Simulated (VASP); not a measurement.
Input of a VASP 6.6.1 run:

INCAR

```
  PREC = Accurate
  ENCUT = 520
  EDIFF = 1E-7
  ISMEAR = 0
  SIGMA = 0.1
  LREAL = F
  LASPH = T
  NELM = 100
  ALGO = Normal
  ISIF = 2
  LWAVE = F
  LCHARG = F
  LDIPOL = T
  IDIPOL = 3
  DIPOL = 0.5 0.5 0.500
  GGA = PS
  NBANDS = 35
```

KPOINTS

```
Automatic mesh
0
Gamma
  12 12 1
```

File POSCAR:

```
Co2PtO4
1.0
    2.8101831225      0.0000000000      0.0000000000
   -1.4050915613      2.4336899734      0.0000000000
    0.0000000000      0.0000000000     24.8253249521
O Co Pt
4 2 1
Direct
    0.0000000000      0.0000000000      0.3423922956
    0.6666666667      0.3333333333      0.4199925601
    0.6666666667      0.3333333333      0.5804739158
    0.3333333333      0.6666666667      0.6560735768
    0.3333333333      0.6666666667      0.3811924279
    0.0000000000      0.0000000000      0.6206448940
    0.6666666667      0.3333333333      0.5002417340
```

Potentials or basis: VASP PAW PBE potentials, release 64 (O, Co, Pt).

The run is started by

```bash
$ cat potpaw_PBE.64/O/POTCAR potpaw_PBE.64/Co/POTCAR potpaw_PBE.64/Pt/POTCAR > POTCAR
$ mpirun -np 1 vasp_std > vasp.out
```

(1) Estimate the band gap on the k mesh.

(2) What does it give for the largest force?

## Answers

(1) zero (bands 26 and 27 overlap by 0.17 eV).

(2) 1.605 eV/Å.

Caveat: the PAW data sets were made with another functional, which shifts forces and pressure a little; spin-orbit coupling is left out, which moves the levels of the heavy elements; the run has no spin polarisation; semilocal functionals often make such compounds metallic where correlation or magnetic order opens a gap, which also shifts bond lengths.

The PBEsol single point behind this (7 atoms in its input) took 3.3 min on one MPI rank of Intel Xeon 6975P-C (Granite Rapids). The host was shared with other jobs, which can slow a run.
